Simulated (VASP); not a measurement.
# CsCl (Fm-3m) in VASP: notebook, part 2 of 3

VASP 6.6.1. The steps go on from the part before.

### 3 Electric field gradients, LDA (41.51 Å³/atom)

File INCAR:

```
ALGO = Normal
EDIFF = 1E-8
ENCUT = 400
GGA = CA
GGA_COMPAT = F
ISIF = 2
ISMEAR = -1
LASPH = T
LCHARG = F
LEFG = T
LREAL = F
LWAVE = F
NBANDS = 15
NELM = 120
PREC = Accurate
SIGMA = 0.02
```

File KPOINTS:

```
k-points
0
Gamma
  6 6 6
```

File POSCAR:

```
CsCl
1.0
    0.0000000000      3.4625617524      3.4625617524
    3.4625617524      0.0000000000      3.4625617524
    3.4625617524      3.4625617524      0.0000000000
Cs Cl
1 1
Direct
    0.0000000000      0.0000000000      0.0000000000
    0.5000000000      0.5000000000      0.5000000000
```

Potentials or basis: VASP PAW LDA potentials, release 64 (Cs_sv, Cl).

Run with:

```bash
$ cat potpaw_LDA.64/Cs_sv/POTCAR potpaw_LDA.64/Cl/POTCAR > POTCAR
$ mpirun -np 1 vasp_std > vasp.out
```

OUTCAR:

```text
EDIFF = 1E-8
   ENCUT = 400
   GGA = CA
   ISIF = 2
   ISMEAR = -1
   LASPH = T
   LREAL = F
   NELM = 120
   PREC = Accurate

 ion  position               nearest neighbor table
   1  0.000  0.000  0.000-
   2  0.500  0.500  0.500-

  LATTYP: Found a face centered cubic cell.
 ALAT       =     6.9251235048

  Lattice vectors:

 A1 = (   0.0000000000,   3.4625617524,   3.4625617524)
 A2 = (   3.4625617524,   0.0000000000,   3.4625617524)
 A3 = (   3.4625617524,   3.4625617524,   0.0000000000)

Analysis of symmetry for initial positions (statically):
=====================================================================
 Subroutine PRICEL returns:
 Original cell was already a primitive cell.

 Routine SETGRP: Setting up the symmetry group for a
 face centered cubic supercell.

 Subroutine GETGRP returns: Found 48 space group operations
 (whereof 48 operations were pure point group operations)
 out of a pool of 48 trial point group operations.

The static configuration has the point symmetry O_h .

Analysis of symmetry for dynamics (positions and initial velocities):
=====================================================================
 Subroutine PRICEL returns:
 Original cell was already a primitive cell.

 Routine SETGRP: Setting up the symmetry group for a
 face centered cubic supercell.

 Subroutine GETGRP returns: Found 48 space group operations
 (whereof 48 operations were pure point group operations)
 out of a pool of 48 trial point group operations.

The dynamic configuration has the point symmetry O_h .

 Subroutine INISYM returns: Found 48 space group operations
 (whereof 48 operations are pure point group operations),
 and found     1 'primitive' translations

----------------------------------------------------------------------------------------

                                     Primitive cell

  volume of cell :      83.0276

  direct lattice vectors                    reciprocal lattice vectors
     0.000000000  3.462561752  3.462561752    -0.144401757  0.144401757  0.144401757
     3.462561752  0.000000000  3.462561752     0.144401757 -0.144401757  0.144401757
     3.462561752  3.462561752  0.000000000     0.144401757  0.144401757 -0.144401757

  length of vectors
     4.896801791  4.896801791  4.896801791     0.250111179  0.250111179  0.250111179

  position of ions in fractional coordinates (direct lattice)
     0.000000000  0.000000000  0.000000000
     0.500000000  0.500000000  0.500000000

  ion indices of the primitive-cell ions
   primitive index   ion index
                 1           1
                 2           2

----------------------------------------------------------------------------------------

 KPOINTS: k-points

Automatic generation of k-mesh.
 Grid dimensions read from file:
 generate k-points for:    6    6    6

 Generating k-lattice:

  Cartesian coordinates                     Fractional coordinates (reciprocal lattice)
[... 68 lines left out ...]
   IALGO  =     38    algorithm
   IMIX   =      4    mixing-type and parameters
     AMIX     =   0.40;   BMIX     =  1.00
     AMIX_MAG =   1.60;   BMIX_MAG =  1.00
  volume/ion in A,a.u.               =      41.51       280.15
  Fermi-wavevector in a.u.,A,eV,Ry     =   0.945600  1.786924 12.165767  0.894159
  Thomas-Fermi vector in A             =   2.073517
   LORBIT       =      0    0 simple, 1 ext, 2 COOP (PROOUT), +10 PAW based schemes
   GGA     = CA    functional components
   LHFCALC =     F    Hartree Fock is set to
   AEXX    =    0.0000 exact exchange contribution
   IVDW    =     0    specifies the selected vdW correction
   LEPSILON=     F    determine dielectric tensor
   LRPA    =     F    only Hartree local field effects (RPA)
 non-spin polarized calculation
  energy-cutoff  :      400.00
  volume of cell :       83.03
 maximum number of plane-waves:      1527
   NGX = 15   NGY = 15   NGZ = 15

 number of electron      15.9999993 magnetization

 Free energy of the ion-electron system (eV)
  ---------------------------------------------------
  ext. energy  EPLUGINS =         0.00000000
  ---------------------------------------------------
  free energy    TOTEN  =        -7.22851371 eV

  energy without entropy =       -7.22851371  energy(sigma->0) =       -7.22851371

 E-fermi :  -1.1475     XC(G=0):  -7.7780

 val. band max:       -1.5976139578   @ k =   0.5000   0.5000   0.0000
 cond. band min:       2.9778535853   @ k =   0.0000   0.0000   0.0000
 fundamental gap:      4.5754675431
 Fermi energy:        -1.1475214112

 k-point     1 :       0.0000    0.0000    0.0000
  band No.  band energies     occupation
      1     -20.4360      2.00000
      2     -13.4217      2.00000
      3      -7.1449      2.00000
      4      -7.1449      2.00000
      5      -7.1449      2.00000
      6      -1.6347      2.00000
      7      -1.6347      2.00000
      8      -1.6347      2.00000
      9       2.9779      0.00000
     10       5.1991      0.00000
     11       5.1991      0.00000
     12       5.1991      0.00000
     13       6.1948      0.00000
     14       6.1948      0.00000
[... 257 lines left out ...]
      2     -13.4473      2.00000
      3      -7.5754      2.00000
      4      -7.4236      2.00000
      5      -7.2180      2.00000
      6      -1.9604      2.00000
      7      -1.6203      2.00000
      8      -1.6165      2.00000
      9       4.2367      0.00000
     10       5.9228      0.00000
     11       6.1594      0.00000
     12       7.6620      0.00000
     13       8.0176      0.00000
     14       8.7165      0.00000
     15       9.5570      0.00000

------------------------ aborting loop because EDIFF is reached ----------------------------------------

  FORCE on cell =-STRESS in cart. coord.  units (eV):
  Direction    XX          YY          ZZ          XY          YZ          ZX
  --------------------------------------------------------------------------------------
  -------------------------------------------------------------------------------------
  Total       -0.6498653     -0.6498653     -0.6498653      0.0000000      0.0000000     -0.0000000
  in kB      -12.5403994    -12.5403994    -12.5403994      0.0000000      0.0000000     -0.0000000
  external PRESSURE =     -12.5403994 kB  Pullay stress =       0.0000000 kB

 VOLUME and BASIS-vectors are now :
 -----------------------------------------------------------------------------
  energy-cutoff  :      400.00
  volume of cell :       83.03
      direct lattice vectors                 reciprocal lattice vectors
     0.000000000  3.462561752  3.462561752    -0.144401757  0.144401757  0.144401757
     3.462561752  0.000000000  3.462561752     0.144401757 -0.144401757  0.144401757
     3.462561752  3.462561752  0.000000000     0.144401757  0.144401757 -0.144401757

 POSITION                                       TOTAL-FORCE (eV/Angst)
 -----------------------------------------------------------------------------------
      0.00000      0.00000      0.00000        -0.000000      0.000000     -0.000000
      3.46256      3.46256      3.46256         0.000000      0.000000      0.000000
 -----------------------------------------------------------------------------------
    total drift:                                0.000000     -0.000000      0.000000

  FREE ENERGIE OF THE ION-ELECTRON SYSTEM (eV)
  ---------------------------------------------------
  free  energy   TOTEN  =        -7.2285137057 eV

  energy  without entropy=       -7.2285137057  energy(sigma->0) =       -7.22851371

 Electric field gradients (V/A^2)
---------------------------------------------------------------------
 ion       V_xx      V_yy      V_zz      V_xy      V_xz      V_yz
---------------------------------------------------------------------
   1       0.000     0.000     0.000    -0.001    -0.001    -0.001
   2       0.000    -0.000     0.000     0.002     0.002     0.002
---------------------------------------------------------------------

 Electric field gradients after diagonalization (V/A^2)
 (convention: |V_zz| > |V_xx| > |V_yy|)
----------------------------------------------------------------------
 ion       V_xx      V_yy      V_zz     asymmetry (V_yy - V_xx)/ V_zz
----------------------------------------------------------------------
   1       0.001     0.001    -0.001       0.000
   2      -0.002    -0.002     0.004       0.000
----------------------------------------------------------------------

           NMR quadrupolar parameters

 Cq : quadrupolar parameter    Cq=e*Q*V_zz/h
 eta: asymmetry parameters     (V_yy - V_xx)/ V_zz
 Q  : nuclear electric quadrupole moment in mb (millibarn)
----------------------------------------------------------------------
 ion       Cq(MHz)       eta       Q (mb)
----------------------------------------------------------------------
   1      -0.000       0.000       1.000
   2       0.000       0.000       1.000
----------------------------------------------------------------------
```

Run time: 10 s. Hardware: 1 thread of Intel Xeon Platinum 8259CL at 2.50GHz (Skylake/Cascade Lake), shared host; peak memory 0.15 GiB.

Results:

```yaml
Free_energy: -7.2285 eV
Pressure: -1.3 GPa
Band_gap_on_the_k_mesh: 4.58 eV (least direct gap 4.61 eV)
Largest_electric_field_gradient_by_atom: zero within the noise of the run
```

Caveat: spin-orbit coupling is left out, which moves the levels of the heavy elements. A k mesh can miss the band edges.

### 4 Electric field gradients, LDA (42.81 Å³/atom)

This run uses another cell than the first one, of 42.81 Å³/atom.

File INCAR:

```
SYSTEM = CsCl
PREC = Accurate
ENCUT = 400
EDIFF = 1E-8
ISMEAR = -1
SIGMA = 0.02
LREAL = .False.
LASPH = .True.
NELM = 120
ALGO = Normal
ISIF = 2
LWAVE = .False.
LCHARG = .False.
LEFG = .True.
NBANDS = 15
GGA_COMPAT = .False.
```

File KPOINTS:

```
regular mesh
0
Gamma
  6 6 6
  0 0 0
```

File POSCAR:

```
CsCl
1.0
    0.0000000000      3.4982607819      3.4982607819
    3.4982607819      0.0000000000      3.4982607819
    3.4982607819      3.4982607819      0.0000000000
Cs Cl
1 1
Direct
    0.0000000000      0.0000000000      0.0000000000
    0.5000000000      0.5000000000      0.5000000000
```

Potentials or basis: VASP PAW LDA potentials, release 64 (Cs_sv, Cl).

Run with:

```bash
$ cat potpaw_LDA.64/Cs_sv/POTCAR potpaw_LDA.64/Cl/POTCAR > POTCAR
$ mpirun -np 1 vasp_std > vasp.out
```

OUTCAR:

```text
SYSTEM = CsCl
   PREC = Accurate
   ENCUT = 400
   EDIFF = 1E-8
   ISMEAR = -1
   LREAL = .False.
   LASPH = .True.
   NELM = 120
   ISIF = 2

 ion  position               nearest neighbor table
   1  0.000  0.000  0.000-
   2  0.500  0.500  0.500-

  LATTYP: Found a face centered cubic cell.
 ALAT       =     6.9965215638

  Lattice vectors:

 A1 = (   0.0000000000,   3.4982607819,   3.4982607819)
 A2 = (   3.4982607819,   0.0000000000,   3.4982607819)
 A3 = (   3.4982607819,   3.4982607819,   0.0000000000)
[... 485 lines left out ...]

  FREE ENERGIE OF THE ION-ELECTRON SYSTEM (eV)
  ---------------------------------------------------
  free  energy   TOTEN  =        -7.2057720057 eV

  energy  without entropy=       -7.2057720057  energy(sigma->0) =       -7.20577201

 Electric field gradients (V/A^2)
---------------------------------------------------------------------
 ion       V_xx      V_yy      V_zz      V_xy      V_xz      V_yz
---------------------------------------------------------------------
   1       0.000     0.000    -0.000    -0.001    -0.001    -0.001
   2       0.000     0.000    -0.000     0.002     0.002     0.002
---------------------------------------------------------------------

 Electric field gradients after diagonalization (V/A^2)
 (convention: |V_zz| > |V_xx| > |V_yy|)
----------------------------------------------------------------------
 ion       V_xx      V_yy      V_zz     asymmetry (V_yy - V_xx)/ V_zz
----------------------------------------------------------------------
   1       0.001     0.001    -0.002       0.000
   2      -0.002    -0.002     0.004       0.000
----------------------------------------------------------------------

           NMR quadrupolar parameters

 Cq : quadrupolar parameter    Cq=e*Q*V_zz/h
 eta: asymmetry parameters     (V_yy - V_xx)/ V_zz
 Q  : nuclear electric quadrupole moment in mb (millibarn)
----------------------------------------------------------------------
 ion       Cq(MHz)       eta       Q (mb)
----------------------------------------------------------------------
   1      -0.000       0.000       1.000
   2       0.000       0.000       1.000
----------------------------------------------------------------------
```

OSZICAR:

```text
N       E                     dE             d eps       ncg     rms          rms(c)
DAV:   1     0.815483540795E+02    0.81548E+02   -0.56932E+03   480   0.734E+02
DAV:   2    -0.103375369264E+01   -0.82582E+02   -0.74414E+02   707   0.145E+02
DAV:   3    -0.758391129967E+01   -0.65502E+01   -0.65160E+01   627   0.441E+01
DAV:   4    -0.764836993743E+01   -0.64459E-01   -0.64452E-01   536   0.542E+00
DAV:   5    -0.764917471824E+01   -0.80478E-03   -0.80477E-03   655   0.616E-01    0.232E+00
DAV:   6    -0.725135940849E+01    0.39782E+00   -0.54042E-01   578   0.371E+00    0.166E+00
DAV:   7    -0.720769613539E+01    0.43663E-01   -0.11237E-01   608   0.164E+00    0.974E-01
DAV:   8    -0.720527717255E+01    0.24190E-02   -0.11230E-02   564   0.617E-01    0.148E-01
DAV:   9    -0.720563500484E+01   -0.35783E-03   -0.19885E-03   578   0.227E-01    0.117E-01
DAV:  10    -0.720576056088E+01   -0.12556E-03   -0.20545E-04   550   0.914E-02    0.147E-02
DAV:  11    -0.720577073905E+01   -0.10178E-04   -0.15783E-05   578   0.235E-02    0.510E-03
DAV:  12    -0.720577224498E+01   -0.15059E-05   -0.48602E-06   550   0.114E-02    0.259E-03
DAV:  13    -0.720577202152E+01    0.22346E-06   -0.39808E-07   585   0.343E-03    0.104E-03
DAV:  14    -0.720577200632E+01    0.15201E-07   -0.14903E-07   599   0.198E-03    0.194E-04
DAV:  15    -0.720577200573E+01    0.58913E-09   -0.27239E-09   373   0.350E-04
   1 F= -.72057720E+01 E0= -.72057720E+01  d E =-.193274E-10
```

stdout:

```text
POSCAR found type information on POSCAR CsCl
 POSCAR found :  2 types and       2 ions
 scaLAPACK will be used
 LDA part: xc-table for (Slater(with rela. corr.)+CA(PZ))
 , standard interpolation
 POSCAR, INCAR and KPOINTS ok, starting setup
 FFT: planning ... GRIDC
 FFT: planning ... GRID_SOFT
 FFT: planning ... GRID
 WAVECAR not read
 entering main loop
ion   1

ion   2
```

Run time: 11 s. Hardware: 1 thread of Intel Xeon Platinum 8259CL at 2.50GHz (Skylake/Cascade Lake), shared host; peak memory 0.15 GiB.

What came out:

| Item | Value |
| --- | --- |
| Free energy | -7.2058 eV |
| Pressure | -1.6 GPa |
| Band gap on the k mesh | 4.50 eV (least direct gap 4.52 eV) |
| Largest electric field gradient by atom | zero within the noise of the run |

Levels at points of the mesh, in eV from the valence-band top:
| k point | band 4 | band 5 | band 6 | band 7 | band 8 | band 9 | band 10 | band 11 | band 12 | band 13 |
| --- | --- | --- | --- | --- | --- | --- | --- | --- | --- | --- |
| (0.00, 0.00, 0.00) | -5.60 | -5.60 | -0.02 | -0.02 | -0.02 | 4.50 | 6.79 | 6.79 | 6.79 | 7.76 |
| (0.50, 0.00, 0.00) | -5.62 | -5.62 | -0.71 | -0.39 | -0.39 | 6.66 | 7.42 | 8.54 | 8.54 | 10.47 |
| (0.50, 0.50, 0.00) | -5.78 | -5.78 | -0.01 | 0.00 | 0.00 | 5.19 | 7.07 | 8.78 | 8.82 | 9.56 |

Caveat: spin-orbit coupling is left out, which moves the levels of the heavy elements.

(Continued in part 3 of 3.)
